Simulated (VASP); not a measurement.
A run of VASP 6.6.1 is set up as follows.

File POSCAR:

```
Nb
1.0
   -1.6362222516      1.6362222516      1.6362222516
    1.6362222516     -1.6362222516      1.6362222516
    1.6362222516      1.6362222516     -1.6362222516
Nb
1
Direct
    0.0000000000      0.0000000000      0.0000000000
```

File INCAR.step1:

```
SYSTEM = Nb
ALGO = Normal
EDIFF = 1E-5
ENCUT = 550
GGA = PE
GGA_COMPAT = .FALSE.
ISMEAR = 0
LASPH = .TRUE.
LCHARG = .FALSE.
LREAL = .FALSE.
LWAVE = .TRUE.
NBANDS = 12
NELM = 120
PREC = Accurate
SIGMA = 0.1
```

INCAR.step2

```
SYSTEM = Nb
ALGO = Normal
EDIFF = 1E-6
ENCUT = 550
GGA_COMPAT = .FALSE.
ISIF = 2
ISMEAR = 0
ISTART = 1
LASPH = .TRUE.
LCHARG = .FALSE.
LMIXTAU = .TRUE.
LREAL = .FALSE.
LWAVE = .FALSE.
METAGGA = R2SCAN
NBANDS = 12
NELM = 120
PREC = Accurate
SIGMA = 0.1
```

Contents of KPOINTS:

```
k-points
0
G
  18 18 18
  0 0 0
```

Potentials or basis: VASP PAW PBE potentials, release 64 (Nb_sv).

Run with:

```bash
$ cat potpaw_PBE.64/Nb_sv/POTCAR > POTCAR
$ cp INCAR.step1 INCAR
$ mpirun -np 1 vasp_std > vasp.out
$ cp INCAR.step2 INCAR
$ mpirun -np 1 vasp_std > vasp.out
```

(1) Predict the band gap on the k mesh.

(2) Estimate the pressure.

## Answers

(1) zero (an odd number of electrons rules out a gap without spin polarisation).

(2) 5.2 GPa.

Caveat: the cell stands under pressure; the PAW data sets were made with another functional, which shifts forces and pressure a little.

The r2SCAN single point behind this took 1.9 min on one MPI rank of Intel Xeon 8259CL. The host was shared with other jobs.
